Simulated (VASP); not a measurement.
Wanted: the native input for a VASP 6.6.1 run.

- Task: single point
- Functional: PBE
- Potentials or basis: VASP PAW PBE potentials, release 64 (Ti_sv, Mn_pv)
- Cutoff: 500 eV
- k mesh: 4 × 4 × 4
- Occupations: gaussian, width 0.1 eV
- Spin: collinear spin, ferromagnetic start
- Starting moments: [0.0, 0.0, 0.0, 0.0, 4.0, 4.0] μB
- Dipole correction: no
- Further INCAR settings: ALGO = Normal; EDIFF = 1e-06; NBANDS = 50

The structure of Ti2Mn lies in POSCAR:

```
Ti2Mn
1.0
    0.0000000000      3.4884590418      3.4884590418
    3.4884590418      0.0000000000      3.4884590418
    3.4884590418      3.4884590418      0.0000000000
Ti Mn
4 2
Direct
    0.6250000000      0.6250000000      0.6250000000
    0.1250000000      0.6250000000      0.6250000000
    0.6250000000      0.6250000000      0.1250000000
    0.6250000000      0.1250000000      0.6250000000
    0.0000000000      0.0000000000      0.0000000000
    0.2500000000      0.2500000000      0.2500000000
```

The input as run:

INCAR

```
SYSTEM = Ti2Mn
ALGO = Normal
EDIFF = 1E-6
ENCUT = 500
GGA = PE
GGA_COMPAT = .FALSE.
ISIF = 2
ISMEAR = 0
ISPIN = 2
LASPH = .TRUE.
LCHARG = .FALSE.
LMAXMIX = 4
LORBIT = 11
LREAL = .FALSE.
LWAVE = .FALSE.
MAGMOM = 0 0 0 0 4 4
NBANDS = 50
NELM = 200
PREC = Accurate
SIGMA = 0.1
```

KPOINTS

```
k-points
0
G
  4 4 4
  0 0 0
```

Potentials or basis: VASP PAW PBE potentials, release 64 (Ti_sv, Mn_pv).

The run is started by

```sh
$ cat potpaw_PBE.64/Ti_sv/POTCAR potpaw_PBE.64/Mn_pv/POTCAR > POTCAR
$ mpirun -np 1 vasp_std > vasp.out
```

It gave:

```
Pressure                                              : 14.3 GPa
Net moment                                            : 1.04 μB per cell
Site moments                                          : Ti -0.78; Mn +2.31 μB
Valence electrons inside the program's atomic spheres : Ti 10.63; Mn 11.55
```

Caveat: the k points lie up to 0.39 Å⁻¹ apart.

It took 2.3 min on 1 thread of Intel Xeon 8481C (shared host), peak memory 0.25 GiB.
